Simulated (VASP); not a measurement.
# TlNiF4 (P4/mmm) in VASP: a series of runs, part 2 of 2

VASP 6.6.1.

## (4) Single point, PBE+U

INCAR

```
SYSTEM = TlNiF4
  PREC = Accurate
  ENCUT = 520
  EDIFF = 1E-7
  ISMEAR = -1
  SIGMA = 0.1
  LREAL = .False.
  LASPH = .True.
  NELM = 150
  ALGO = Normal
  ISIF = 2
  LWAVE = .False.
  LCHARG = .False.
  LMAXMIX = 4
  LDAU = .True.
  LDAUTYPE = 2
  LDAUL = -1 2 -1
  LDAUU = 0 5 0
  LDAUJ = 0 0 0
  LDAUPRINT = 1
  GGA = PE
  NBANDS = 34
```

KPOINTS

```
Automatic mesh
0
Gamma
  5 5 3
  0 0 0
```

POSCAR

```
TlNiF4
1.0
    3.5903086600      0.0000000000      0.0000000000
    0.0000000000      3.5903086600      0.0000000000
    0.0000000000      0.0000000000      6.3101947800
Tl Ni F
1 1 4
Direct
    0.5000000000      0.5000000000      0.5000000000
    0.0000000000      0.0000000000      0.0000000000
    0.5000000000      0.0000000000      0.0000000000
    0.0000000000      0.5000000000      0.0000000000
    0.0000000000      0.0000000000      0.2737000000
    0.0000000000      0.0000000000      0.7263000000
```

Potentials or basis: VASP PAW PBE potentials, release 64 (Tl_d, Ni, F).

Started as:

```console
cat potpaw_PBE.64/Tl_d/POTCAR potpaw_PBE.64/Ni/POTCAR potpaw_PBE.64/F/POTCAR > POTCAR
mpirun -np 1 vasp_std > vasp.out
```

OUTCAR:

```text
SYSTEM = TlNiF4
   PREC = Accurate
   ENCUT = 520
   EDIFF = 1E-7
   ISMEAR = -1
   LREAL = .False.
   LASPH = .True.
   NELM = 150
   ISIF = 2
   GGA = PE

 ion  position               nearest neighbor table
   1  0.500  0.500  0.500-   5 2.91   6 2.91   5 2.91   6 2.91   5 2.91   6 2.91   5 2.91   6 2.91

   2  0.000  0.000  0.000-   5 1.73   6 1.73   3 1.80   4 1.80   4 1.80   3 1.80
   3  0.500  0.000  0.000-   2 1.80   2 1.80
   4  0.000  0.500  0.000-   2 1.80   2 1.80
   5  0.000  0.000  0.274-   2 1.73   1 2.91   1 2.91   1 2.91   1 2.91
   6  0.000  0.000  0.726-   2 1.73   1 2.91   1 2.91   1 2.91   1 2.91

  LATTYP: Found a simple tetragonal cell.
 ALAT       =     3.5903086600
 C/A-ratio  =     1.7575633121

  Lattice vectors:

 A1 = (   3.5903086600,   0.0000000000,   0.0000000000)
 A2 = (   0.0000000000,   3.5903086600,   0.0000000000)
 A3 = (   0.0000000000,   0.0000000000,   6.3101947800)

Analysis of symmetry for initial positions (statically):
=====================================================================
 Subroutine PRICEL returns:
 Original cell was already a primitive cell.

 Routine SETGRP: Setting up the symmetry group for a
 simple tetragonal supercell.

 Subroutine GETGRP returns: Found 16 space group operations
[... 179 lines left out ...]
  o =  0.7312  v =  0.0000  0.0000  0.0000  0.0000  0.0000  0.0000 -0.0000  0.0000  0.0000  1.0000      0.0000  0.0000  0.0000  0.0000  0.0000  0.0000  0.0000  0.0000  0.0000  0.0000
  o =  1.0022  v =  1.0000  0.0000  0.0000  0.0000  0.0000  0.0000  0.0000  0.0000  0.0000  0.0000      0.0000  0.0000  0.0000  0.0000  0.0000  0.0000  0.0000  0.0000  0.0000  0.0000
  o =  1.0022  v =  0.0000  0.0000  0.0000  0.0000  0.0000  1.0000  0.0000  0.0000  0.0000  0.0000      0.0000  0.0000  0.0000  0.0000  0.0000  0.0000  0.0000  0.0000  0.0000  0.0000
  o =  1.0082  v =  0.0000  0.0000  0.0000  0.0000  0.0000  0.0000  0.2784  0.0000  0.9605 -0.0000      0.0000  0.0000  0.0000  0.0000  0.0000  0.0000  0.0000  0.0000  0.0000  0.0000
  o =  1.0082  v =  0.0000  0.2784  0.0000  0.9605 -0.0000  0.0000  0.0000  0.0000  0.0000  0.0000      0.0000  0.0000  0.0000  0.0000  0.0000  0.0000  0.0000  0.0000  0.0000  0.0000
  o =  1.0082  v =  0.0000  0.0000  0.0000  0.0000  0.0000  0.0000  0.9605 -0.0000 -0.2784  0.0000      0.0000  0.0000  0.0000  0.0000  0.0000  0.0000  0.0000  0.0000  0.0000  0.0000
  o =  1.0082  v =  0.0000  0.9605 -0.0000 -0.2784  0.0000  0.0000  0.0000  0.0000  0.0000  0.0000      0.0000  0.0000  0.0000  0.0000  0.0000  0.0000  0.0000  0.0000  0.0000  0.0000

 number of electron      51.0000038 magnetization

 Free energy of the ion-electron system (eV)
  ---------------------------------------------------
  ext. energy  EPLUGINS =         0.00000000
  ---------------------------------------------------
  free energy    TOTEN  =       -22.05517160 eV

  energy without entropy =      -22.02939710  energy(sigma->0) =      -22.04228435

 E-fermi :   2.6861     XC(G=0): -10.0223

 val. band max:        2.5459728265   @ k =   0.2000   0.2000   0.3333
 cond. band min:       2.9838773199   @ k =   0.4000   0.2000   0.0000
 fundamental gap:      0.4379044934
 Fermi energy:         2.6860871726

 k-point     1 :       0.0000    0.0000    0.0000
  band No.  band energies     occupation
      1     -21.1727      2.00000
      2     -20.1458      2.00000
      3     -19.9541      2.00000
      4     -19.9246      2.00000
      5      -7.5376      2.00000
      6      -7.3711      2.00000
[... 433 lines left out ...]
     33      15.1072      0.00000
     34      15.4741      0.00000

------------------------ aborting loop because EDIFF is reached ----------------------------------------

  FORCE on cell =-STRESS in cart. coord.  units (eV):
  Direction    XX          YY          ZZ          XY          YZ          ZX
  --------------------------------------------------------------------------------------
  -------------------------------------------------------------------------------------
  Total        6.7884818      6.7884818      6.3561226      0.0000000     -0.0000000      0.0000000
  in kB      133.7140060    133.7140060    125.1977450      0.0000000     -0.0000000      0.0000000
  external PRESSURE =     130.8752523 kB  Pullay stress =       0.0000000 kB

 VOLUME and BASIS-vectors are now :
 -----------------------------------------------------------------------------
  energy-cutoff  :      520.00
  volume of cell :       81.34
      direct lattice vectors                 reciprocal lattice vectors
     3.590308660  0.000000000  0.000000000     0.278527585  0.000000000  0.000000000
     0.000000000  3.590308660  0.000000000     0.000000000  0.278527585  0.000000000
     0.000000000  0.000000000  6.310194780     0.000000000  0.000000000  0.158473714

 POSITION                                       TOTAL-FORCE (eV/Angst)
 -----------------------------------------------------------------------------------
      1.79515      1.79515      3.15510        -0.000000      0.000000      0.000000
      0.00000      0.00000      0.00000        -0.000000      0.000000      0.000000
      1.79515      0.00000      0.00000        -0.000000      0.000000      0.000000
      0.00000      1.79515      0.00000        -0.000000      0.000000      0.000000
      0.00000      0.00000      1.72710         0.000000      0.000000      1.853024
      0.00000      0.00000      4.58309        -0.000000     -0.000000     -1.853024
 -----------------------------------------------------------------------------------
    total drift:                                0.000000      0.000000     -0.000000

  FREE ENERGIE OF THE ION-ELECTRON SYSTEM (eV)
  ---------------------------------------------------
  free  energy   TOTEN  =       -22.0551716013 eV

  energy  without entropy=      -22.0293971000  energy(sigma->0) =      -22.04228435
```

OSZICAR:

```text
N       E                     dE             d eps       ncg     rms          rms(c)
DAV:   1     0.499360847205E+03    0.49936E+03   -0.26685E+04   816   0.159E+03
DAV:   2     0.189833795197E+02   -0.48038E+03   -0.44260E+03   896   0.412E+02
DAV:   3    -0.255837377255E+02   -0.44567E+02   -0.43987E+02   906   0.141E+02
DAV:   4    -0.262974452305E+02   -0.71371E+00   -0.71284E+00   926   0.183E+01
DAV:   5    -0.263089971651E+02   -0.11552E-01   -0.11551E-01   944   0.238E+00    0.315E+01
DAV:   6    -0.233702520578E+02    0.29387E+01   -0.26768E+01   976   0.747E+01    0.275E+01
DAV:   7    -0.222013569990E+02    0.11689E+01   -0.16504E+01   982   0.834E+01    0.118E+01
DAV:   8    -0.220005747324E+02    0.20078E+00   -0.21904E+00  1124   0.262E+01    0.419E+00
DAV:   9    -0.220540025377E+02   -0.53428E-01   -0.46067E-01  1150   0.678E+00    0.206E+00
DAV:  10    -0.220545563491E+02   -0.55381E-03   -0.67526E-02   944   0.282E+00    0.507E-01
DAV:  11    -0.220551843355E+02   -0.62799E-03   -0.52930E-03   948   0.572E-01    0.208E-01
DAV:  12    -0.220551746827E+02    0.96528E-05   -0.19282E-03  1118   0.447E-01    0.820E-02
DAV:  13    -0.220551601609E+02    0.14522E-04   -0.38048E-04   958   0.251E-01    0.371E-02
DAV:  14    -0.220551731269E+02   -0.12966E-04   -0.68259E-05   916   0.859E-02    0.196E-02
DAV:  15    -0.220551719147E+02    0.12122E-05   -0.16499E-05   954   0.342E-02    0.581E-03
DAV:  16    -0.220551715699E+02    0.34472E-06   -0.34409E-06   998   0.283E-02    0.272E-03
DAV:  17    -0.220551716013E+02   -0.31340E-07   -0.51464E-07   896   0.721E-03
   1 F= -.22055172E+02 E0= -.22042284E+02  d E =-.257745E-01
```

Wall time 53 s (1 thread of AMD EPYC 7R43 (Zen 3), shared host); peak memory 0.15 GiB.

What came out:

| Item | Value |
| --- | --- |
| Free energy | -22.0552 eV |
| Pressure | 13.1 GPa |
| Largest force | 1.853 eV/Å |

Forces in eV/Å, atoms in the order of the input:
```
Tl   0.000  0.000  0.000
Ni   0.000  0.000  0.000
F    0.000  0.000  0.000
F    0.000  0.000  0.000
F    0.000  0.000  1.853
F    0.000  0.000 -1.853
```

Eigenvalues of the final occupation matrices:
```csv
site,spin,trace,eigenvalues
site 2 d,1,4.25,0.50 0.73 1.00 1.01 1.01
site 2 d,2,4.25,0.50 0.73 1.00 1.01 1.01
```

Caveat: spin-orbit coupling is left out, which moves the levels of the heavy elements; an odd number of electrons without spin polarisation forces a metal; a magnetic or distorted state may lie lower; the run has no spin polarisation; U without spin polarisation on a metal has little footing.
